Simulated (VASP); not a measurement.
# Zr (Fd-3m) in VASP: a series of runs, part 3 of 3

VASP 6.6.1. Earlier steps stand in the parts before.

## 5. Electric field gradients, PBE (volume scaled by 0.98)

Input file INCAR:

```
SYSTEM = Zr
  ALGO = Normal
  EDIFF = 1E-8
  ENCUT = 520
  GGA = PE
  ISIF = 2
  ISMEAR = -1
  LASPH = .TRUE.
  LCHARG = .FALSE.
  LEFG = .TRUE.
  LREAL = .FALSE.
  LWAVE = .FALSE.
  NBANDS = 19
  NELM = 60
  PREC = Accurate
  SIGMA = 0.05
```

Input file KPOINTS:

```
k-points
0
G
  10 10 10
  0 0 0
```

Input file POSCAR:

```
Zr
1.0
    0.0000000000      3.1175841396      3.1175841396
    3.1175841396      0.0000000000      3.1175841396
    3.1175841396      3.1175841396      0.0000000000
Zr
2
Direct
    0.0000000000      0.0000000000      0.0000000000
    0.2500000000      0.2500000000      0.2500000000
```

Potentials or basis: VASP PAW PBE potentials, release 64 (Zr_sv).

Launch:

```
> cat potpaw_PBE.64/Zr_sv/POTCAR > POTCAR
> mpirun -np 1 vasp_std > vasp.out
```

OUTCAR:

```text
SYSTEM = Zr
   EDIFF = 1E-8
   ENCUT = 520
   GGA = PE
   ISIF = 2
   ISMEAR = -1
   LASPH = .TRUE.
   LREAL = .FALSE.
   NELM = 60
   PREC = Accurate

 ion  position               nearest neighbor table
   1  0.000  0.000  0.000-   2 2.70   2 2.70   2 2.70   2 2.70
   2  0.250  0.250  0.250-   1 2.70   1 2.70   1 2.70   1 2.70

  LATTYP: Found a face centered cubic cell.
 ALAT       =     6.2351682792

  Lattice vectors:

 A1 = (   0.0000000000,   3.1175841396,   3.1175841396)
 A2 = (   3.1175841396,   0.0000000000,   3.1175841396)
 A3 = (   3.1175841396,   3.1175841396,   0.0000000000)

Analysis of symmetry for initial positions (statically):
=====================================================================
 Subroutine PRICEL returns:
 Original cell was already a primitive cell.

 Routine SETGRP: Setting up the symmetry group for a
 face centered cubic supercell.

 Subroutine GETGRP returns: Found 48 space group operations
 (whereof 24 operations were pure point group operations)
 out of a pool of 48 trial point group operations.

The static configuration has the point symmetry T_d .
 The point group associated with its full space group is O_h .

Analysis of symmetry for dynamics (positions and initial velocities):
=====================================================================
 Subroutine PRICEL returns:
 Original cell was already a primitive cell.

 Routine SETGRP: Setting up the symmetry group for a
 face centered cubic supercell.

 Subroutine GETGRP returns: Found 48 space group operations
 (whereof 24 operations were pure point group operations)
 out of a pool of 48 trial point group operations.
[... 158 lines left out ...]
  band No.  band energies     occupation
      1     -43.1460      2.00000
      2     -42.5404      2.00000
      3     -21.4975      2.00000
      4     -21.4975      2.00000
      5     -21.4975      2.00000
      6     -20.4665      2.00000
[... 505 lines left out ...]
      6     -20.7505      2.00000
[... 11 lines left out ...]
     18       9.2943      0.00000
     19      11.3204      0.00000

 [... further k-points ...]

------------------------ aborting loop because EDIFF is reached ----------------------------------------

  FORCE on cell =-STRESS in cart. coord.  units (eV):
  Direction    XX          YY          ZZ          XY          YZ          ZX
  --------------------------------------------------------------------------------------
  -------------------------------------------------------------------------------------
  Total        0.3331808      0.3331808      0.3331808     -0.0000000      0.0000000     -0.0000000
  in kB        8.8085819      8.8085819      8.8085819     -0.0000000      0.0000000     -0.0000000
  external PRESSURE =       8.8085819 kB  Pullay stress =       0.0000000 kB

 VOLUME and BASIS-vectors are now :
 -----------------------------------------------------------------------------
  energy-cutoff  :      520.00
  volume of cell :       60.60
      direct lattice vectors                 reciprocal lattice vectors
     0.000000000  3.117584140  3.117584140    -0.160380595  0.160380595  0.160380595
     3.117584140  0.000000000  3.117584140     0.160380595 -0.160380595  0.160380595
     3.117584140  3.117584140  0.000000000     0.160380595  0.160380595 -0.160380595

 POSITION                                       TOTAL-FORCE (eV/Angst)
 -----------------------------------------------------------------------------------
      0.00000      0.00000      0.00000        -0.000000     -0.000000     -0.000000
      1.55879      1.55879      1.55879         0.000000      0.000000      0.000000
 -----------------------------------------------------------------------------------
    total drift:                                0.000000      0.000000      0.000000

  FREE ENERGIE OF THE ION-ELECTRON SYSTEM (eV)
  ---------------------------------------------------
  free  energy   TOTEN  =       -12.2472054404 eV

  energy  without entropy=      -12.2071863632  energy(sigma->0) =      -12.22719590

 Electric field gradients (V/A^2)
---------------------------------------------------------------------
 ion       V_xx      V_yy      V_zz      V_xy      V_xz      V_yz
---------------------------------------------------------------------
   1       0.000    -0.000    -0.000    -0.000    -0.000    -0.000
   2       0.000    -0.000     0.000    -0.000    -0.000    -0.000
---------------------------------------------------------------------

 Electric field gradients after diagonalization (V/A^2)
 (convention: |V_zz| > |V_xx| > |V_yy|)
----------------------------------------------------------------------
 ion       V_xx      V_yy      V_zz     asymmetry (V_yy - V_xx)/ V_zz
----------------------------------------------------------------------
   1       0.000     0.000    -0.000       0.000
   2       0.000     0.000    -0.000       0.000
----------------------------------------------------------------------

           NMR quadrupolar parameters

 Cq : quadrupolar parameter    Cq=e*Q*V_zz/h
 eta: asymmetry parameters     (V_yy - V_xx)/ V_zz
 Q  : nuclear electric quadrupole moment in mb (millibarn)
----------------------------------------------------------------------
 ion       Cq(MHz)       eta       Q (mb)
----------------------------------------------------------------------
   1      -0.000       0.000       1.000
   2      -0.000       0.000       1.000
----------------------------------------------------------------------
```

stdout:

```text
POSCAR found type information on POSCAR Zr
 POSCAR found :  1 types and       2 ions
 scaLAPACK will be used
 LDA part: xc-table for (Slater+PW92), standard interpolation
 POSCAR, INCAR and KPOINTS ok, starting setup
 FFT: planning ... GRIDC
 FFT: planning ... GRID_SOFT
 FFT: planning ... GRID
 WAVECAR not read
 entering main loop
ion   1

ion   2
```

It took 71 s on 1 thread of Intel Xeon 6975P-C, shared host; peak memory 0.22 GiB.

Results:

```
Free energy            : -12.2472 eV
Pressure               : 0.9 GPa
Band gap on the k mesh : zero (band 12 reaches 5.83 eV, above the bottom of band 13 at 5.61 eV)
```

Levels at points of the mesh, in eV from the Fermi level:
```csv
k point,band 10,band 11,band 12,band 13,band 14,band 15
"(0.00, 0.00, 0.00)",-0.86,-0.86,0.00,0.00,0.00,2.15
"(0.50, 0.00, 0.00)",-1.14,-0.75,-0.75,-0.15,-0.15,0.77
"(0.50, 0.50, 0.00)",-1.83,-0.08,-0.08,0.38,0.38,1.73
```

Caveat: without QUAD_EFG the Cq values of the log hold for a quadrupole moment of 1 mb, not for the nuclei.

## 6. Overview

```tsv
cell	cutoff (eV)	gap on the mesh (eV)	pressure (GPa)
a = 4.379 Å, angles 60.0°, 2 atoms	400	none	1.6
a = 4.497 Å, angles 60.0°, 2 atoms	400	none	-1.5
a = 4.379 Å, angles 60.0°, 2 atoms	520	none	1.7
a = 4.409 Å, angles 60.0°, 2 atoms	520	none	0.9
```

Alike in all rows: task electric field gradients; level PBE; potentials or basis VASP PAW PBE potentials, release 64 (Zr_sv); no spin polarisation; k mesh 10 × 10 × 10; smearing fermi-dirac 0.05 eV.

Total energies depend on the potentials used, so only differences within one code and one set of settings carry meaning.
